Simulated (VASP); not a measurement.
# Pt (Fm-3m) in VASP: single point with PBE

Aim: the single point of Pt with PBE.

Program: VASP 6.6.1. These are calculated values, not measurements. Logs are shortened: lines on timing, memory, paths and dates and some standing lists are left out, and cuts for length are marked.

**1. The cell of the first run**

Symmetry: Fm-3m, No. 225, cubic system. The conventional cell has a = 3.511 Å, b = 3.511 Å, c = 3.511 Å, α = 90.00°, β = 90.00°, γ = 90.00°. Within 3.3 Å of Pt (site symmetry m-3m) lie 12 Pt at 2.48 Å.

**2. Single point, PBE**

The input, INCAR:

```
SYSTEM = Pt
PREC = Accurate ; ENCUT = 500
EDIFF = 1E-6 ; ISMEAR = 1
SIGMA = 0.2 ; LREAL = .FALSE.
LASPH = .TRUE. ; NELM = 120
ALGO = Normal ; ISIF = 2
LWAVE = .FALSE. ; LCHARG = .FALSE.
GGA = PE ; NBANDS = 11
GGA_COMPAT = .FALSE.
```

The input, KPOINTS:

```
regular mesh
0
G
  20 20 20
  0 0 0
```

The input, POSCAR:

```
Pt
1.0
    0.0000000000      1.7556761076      1.7556761076
    1.7556761076      0.0000000000      1.7556761076
    1.7556761076      1.7556761076      0.0000000000
Pt
1
Direct
    0.0000000000      0.0000000000      0.0000000000
```

Potentials or basis: VASP PAW PBE potentials, release 64 (Pt).

Launch:

```
$ cat potpaw_PBE.64/Pt/POTCAR > POTCAR
$ mpirun -np 1 vasp_std > vasp.out
```

OUTCAR:

```text
SYSTEM = Pt
   PREC = Accurate
   ENCUT = 500
   EDIFF = 1E-6
   ISMEAR = 1
   LREAL = .FALSE.
   LASPH = .TRUE.
   NELM = 120
   ISIF = 2
   GGA = PE

 ion  position               nearest neighbor table
   1  0.000  0.000  0.000-

  LATTYP: Found a face centered cubic cell.
 ALAT       =     3.5113522152

  Lattice vectors:

 A1 = (   0.0000000000,   1.7556761076,   1.7556761076)
 A2 = (   1.7556761076,   0.0000000000,   1.7556761076)
 A3 = (   1.7556761076,   1.7556761076,   0.0000000000)

Analysis of symmetry for initial positions (statically):
=====================================================================
 Subroutine PRICEL returns:
 Original cell was already a primitive cell.

 Routine SETGRP: Setting up the symmetry group for a
 face centered cubic supercell.

 Subroutine GETGRP returns: Found 48 space group operations
 (whereof 48 operations were pure point group operations)
 out of a pool of 48 trial point group operations.

The static configuration has the point symmetry O_h .

Analysis of symmetry for dynamics (positions and initial velocities):
=====================================================================
 Subroutine PRICEL returns:
 Original cell was already a primitive cell.

 Routine SETGRP: Setting up the symmetry group for a
 face centered cubic supercell.

 Subroutine GETGRP returns: Found 48 space group operations
 (whereof 48 operations were pure point group operations)
 out of a pool of 48 trial point group operations.

The dynamic configuration has the point symmetry O_h .

 Subroutine INISYM returns: Found 48 space group operations
 (whereof 48 operations are pure point group operations),
 and found     1 'primitive' translations

----------------------------------------------------------------------------------------

                                     Primitive cell

  volume of cell :      10.8234

  direct lattice vectors                    reciprocal lattice vectors
     0.000000000  1.755676108  1.755676108    -0.284790570  0.284790570  0.284790570
     1.755676108  0.000000000  1.755676108     0.284790570 -0.284790570  0.284790570
     1.755676108  1.755676108  0.000000000     0.284790570  0.284790570 -0.284790570

  length of vectors
     2.482900963  2.482900963  2.482900963     0.493271737  0.493271737  0.493271737

  position of ions in fractional coordinates (direct lattice)
     0.000000000  0.000000000  0.000000000

  ion indices of the primitive-cell ions
   primitive index   ion index
                 1           1

----------------------------------------------------------------------------------------

 KPOINTS: regular mesh

Automatic generation of k-mesh.
 Grid dimensions read from file:
 generate k-points for:   20   20   20

 Generating k-lattice:

  Cartesian coordinates                     Fractional coordinates (reciprocal lattice)
    -0.014239529  0.014239529  0.014239529     0.050000000  0.000000000  0.000000000
     0.014239529 -0.014239529  0.014239529     0.000000000  0.050000000  0.000000000
     0.014239529  0.014239529 -0.014239529     0.000000000  0.000000000  0.050000000

  Length of vectors
     0.024663587  0.024663587  0.024663587

  Shift w.r.t. Gamma in fractional coordinates (k-lattice)
     0.000000000  0.000000000  0.000000000

 Subroutine IBZKPT returns following result:
 ===========================================

 Found    256 irreducible k-points:

 Following reciprocal coordinates:
            Coordinates               Weight
  0.000000  0.000000  0.000000      1.000000
  0.050000  0.000000  0.000000      8.000000
  0.100000  0.000000  0.000000      8.000000
  0.150000  0.000000  0.000000      8.000000
  0.200000  0.000000  0.000000      8.000000
  0.250000  0.000000  0.000000      8.000000
[... 16 lines left out ...]
 -0.400000  0.050000  0.000000     24.000000
 -0.350000  0.050000  0.000000     24.000000
 [... further k-points ...]
   k-points           NKPTS =    256   k-points in BZ     NKDIM =    256   number of bands    NBANDS=     11
   number of dos      NEDOS =    301   number of ions     NIONS =      1
   total plane-waves  NPLWV =   5832
   dimension x,y,z NGX =    18 NGY =   18 NGZ =   18
   dimension x,y,z NGXF=    36 NGYF=   36 NGZF=   36
   ions per type =               1
   NGX,Y,Z   is equivalent  to a cutoff of  12.05, 12.05, 12.05 a.u.
   NGXF,Y,Z  is equivalent  to a cutoff of  24.10, 24.10, 24.10 a.u.
 SYSTEM =  Pt
   PREC   = accura    normal or accurate (medium, high low for compatibility)
   ISTART =      0    job   : 0-new  1-cont  2-samecut
   ICHARG =      2    charge: 1-file 2-atom 10-const
   ISPIN  =      1    spin polarized calculation?
   LNONCOLLINEAR =      F non collinear calculations
   LSORBIT =      F    spin-orbit coupling
   LASPH  =      T    aspherical Exc in radial PAW
   ENCUT  =  500.0 eV  36.75 Ry    6.06 a.u.   4.53  4.53  4.53*2*pi/ulx,y,z
   NELM   =    120;   NELMIN=  2; NELMDL= -5     # of ELM steps
   EDIFF  = 0.1E-05   stopping-criterion for ELM
   LREAL  =      F    real-space projection
   EDIFFG = 0.1E-04   stopping-criterion for IOM
   NSW    =      0    number of steps for IOM
   IBRION =     -1    ionic relax: 0-MD 1-quasi-New 2-CG
   NFREE  =      0    steps in history (QN), initial steepest desc. (CG)
   ISIF   =      2    stress and relaxation
   ISYM   =      2    0-nonsym 1-usesym 2-fastsym
   POTIM  = 0.5000    time-step for ionic-motion
   TEBEG  =    0.0;   TEEND  =   0.0 temperature during run
   PSTRESS=    0.0 pullay stress
   NELECT =      10.0000    total number of electrons
   NUPDOWN=      -1.0000    fix difference up-down
   EMIN   =  10.00;   EMAX   =-10.00  energy-range for DOS
   EFERMI =   0.00;   METHOD = LEGACY
   ISMEAR =     1;   SIGMA  =   0.20  broadening in eV -4-tet -1-fermi 0-gaus
   EFERMI_NEDOS =   21; number of points for ismear=-14 and -15
   IALGO  =     38    algorithm
   IMIX   =      4    mixing-type and parameters
     AMIX     =   0.40;   BMIX     =  1.00
     AMIX_MAG =   1.60;   BMIX_MAG =  1.00
  volume/ion in A,a.u.               =      10.82        73.04
  Fermi-wavevector in a.u.,A,eV,Ry     =   1.594485  3.013140 34.591212  2.542382
  Thomas-Fermi vector in A             =   2.692552
   LORBIT       =      0    0 simple, 1 ext, 2 COOP (PROOUT), +10 PAW based schemes
   GGA     = PE    functional components
   LHFCALC =     F    Hartree Fock is set to
   AEXX    =    0.0000 exact exchange contribution
   IVDW    =     0    specifies the selected vdW correction
   LEPSILON=     F    determine dielectric tensor
   LRPA    =     F    only Hartree local field effects (RPA)
 non-spin polarized calculation
 Methfessel and Paxton  Order N= 1 SIGMA  =   0.20
  energy-cutoff  :      500.00
  volume of cell :       10.82
 maximum number of plane-waves:       291
   NGX =  9   NGY =  9   NGZ =  9

 number of electron      10.0000000 magnetization

 Free energy of the ion-electron system (eV)
  ---------------------------------------------------
  ext. energy  EPLUGINS =         0.00000000
  ---------------------------------------------------
  free energy    TOTEN  =        -3.61357389 eV

  energy without entropy =       -3.61401987  energy(sigma->0) =       -3.61372255

 E-fermi :  18.9894     XC(G=0): -15.5510

 val. band max:       18.9873646615   @ k =   0.4500   0.4500   0.0000
 cond. band min:      18.9948801371   @ k =  -0.4000   0.3500   0.1000
 fundamental gap:      0.0075154756
 Fermi energy:        18.9894164894

 k-point     1 :       0.0000    0.0000    0.0000
  band No.  band energies     occupation
      1       4.4514      2.00000
      2      12.5094      2.00000
      3      12.5094      2.00000
      4      12.5094      2.00000
      5      16.1959      2.00000
      6      16.1959      2.00000
      7      31.7953      0.00000
      8      38.8024      0.00000
      9      38.8024      0.00000
     10      38.8024      0.00000
     11      45.4858      0.00000

 k-point     2 :       0.0500    0.0000    0.0000
  band No.  band energies     occupation
      1       4.5960      2.00000
      2      12.4247      2.00000
      3      12.5745      2.00000
      4      12.5745      2.00000
      5      16.1459      2.00000
      6      16.1459      2.00000
      7      32.0638      0.00000
      8      38.1936      0.00000
      9      39.0586      0.00000
     10      39.0586      0.00000
     11      46.2879      0.00000

 k-point     3 :       0.1000    0.0000    0.0000
  band No.  band energies     occupation
      1       5.0139      2.00000
      2      12.2057      2.00000
      3      12.7501      2.00000
      4      12.7501      2.00000
      5      16.0270      2.00000
      6      16.0270      2.00000
      7      32.8132      0.00000
      8      36.9099      0.00000
      9      39.8101      0.00000
     10      39.8101      0.00000
     11      48.0623      0.00000

 k-point     4 :       0.1500    0.0000    0.0000
  band No.  band energies     occupation
      1       5.6502      2.00000
      2      11.9523      2.00000
      3      12.9693      2.00000
      4      12.9693      2.00000
      5      15.9340      2.00000
      6      15.9340      2.00000
      7      33.7722      0.00000
      8      35.6728      0.00000
      9      41.0104      0.00000
     10      41.0104      0.00000
     11      48.9700      0.00000
[... 239 lines left out ...]
 k-point    22 :      -0.4500    0.0500    0.0000
  band No.  band energies     occupation
      1       7.4641      2.00000
      2      12.2387      2.00000
      3      12.4465      2.00000
      4      16.3149      2.00000
      5      18.8707      1.83423
      6      19.8133     -0.00000
      7      28.1688      0.00000
      8      31.9461      0.00000
      9      39.6361      0.00000
     10      40.1657      0.00000
     11      50.1963      0.00000

 k-point    23 :      -0.4000    0.0500    0.0000
  band No.  band energies     occupation
      1       7.5246      2.00000
      2      12.3628      2.00000
      3      12.5337      2.00000
      4      15.4428      2.00000
      5      18.3074      2.00002
      6      19.3840     -0.01742
      7      29.1246      0.00000
      8      32.6735      0.00000
      9      40.2139      0.00000
     10      41.3478      0.00000
     11      49.6658      0.00000

 k-point    24 :      -0.3500    0.0500    0.0000
  band No.  band energies     occupation
      1       7.5937      2.00000
      2      12.5576      2.00000
      3      12.7008      2.00000
      4      14.1792      2.00000
      5      17.5539      2.00000
      6      18.7054      2.06203
      7      30.2392      0.00000
      8      34.0855      0.00000
      9      41.4167      0.00000
     10      43.1355      0.00000
     11      47.3789      0.00000

 [... further k-points ...]
[... 5 lines left out ...]
  --------------------------------------------------------------------------------------
  -------------------------------------------------------------------------------------
  Total       16.3504670     16.3504670     16.3504670      0.0000000      0.0000000      0.0000000
  in kB     2420.3465368   2420.3465368   2420.3465368      0.0000000      0.0000000      0.0000000
  external PRESSURE =    2420.3465368 kB  Pullay stress =       0.0000000 kB

 VOLUME and BASIS-vectors are now :
 -----------------------------------------------------------------------------
  energy-cutoff  :      500.00
  volume of cell :       10.82
      direct lattice vectors                 reciprocal lattice vectors
     0.000000000  1.755676108  1.755676108    -0.284790570  0.284790570  0.284790570
     1.755676108  0.000000000  1.755676108     0.284790570 -0.284790570  0.284790570
     1.755676108  1.755676108  0.000000000     0.284790570  0.284790570 -0.284790570

 POSITION                                       TOTAL-FORCE (eV/Angst)
 -----------------------------------------------------------------------------------
      0.00000      0.00000      0.00000         0.000000     -0.000000      0.000000
 -----------------------------------------------------------------------------------
    total drift:                               -0.000000      0.000000      0.000000

  FREE ENERGIE OF THE ION-ELECTRON SYSTEM (eV)
  ---------------------------------------------------
  free  energy   TOTEN  =        -3.6135738917 eV

  energy  without entropy=       -3.6140198704  energy(sigma->0) =       -3.61372255
```

Run time: 33 s. Hardware: 1 thread of Intel Xeon 8481C, shared host; peak memory 0.14 GiB.

Results:

```yaml
Free_energy: -3.6136 eV
Pressure: 242.0 GPa
Band_gap_on_the_k_mesh: zero (bands 5 and 6 overlap by 4.01 eV)
```

Levels at points of the mesh, in eV from the Fermi level:
```csv
k point,band 1,band 2,band 3,band 4,band 5,band 6,band 7,band 8,band 9,band 10
"(0.00, 0.00, 0.00)",-14.54,-6.48,-6.48,-6.48,-2.79,-2.79,12.81,19.81,19.81,19.81
"(0.50, 0.00, 0.00)",-11.66,-6.66,-6.66,-1.86,0.12,0.12,9.04,12.55,20.78,20.78
"(0.50, 0.50, 0.00)",-11.79,-11.11,0.08,0.95,0.95,1.28,12.30,12.30,13.34,24.46
```

Caveat: the cell stands under pressure; spin-orbit coupling is left out, which moves the levels of the heavy elements.
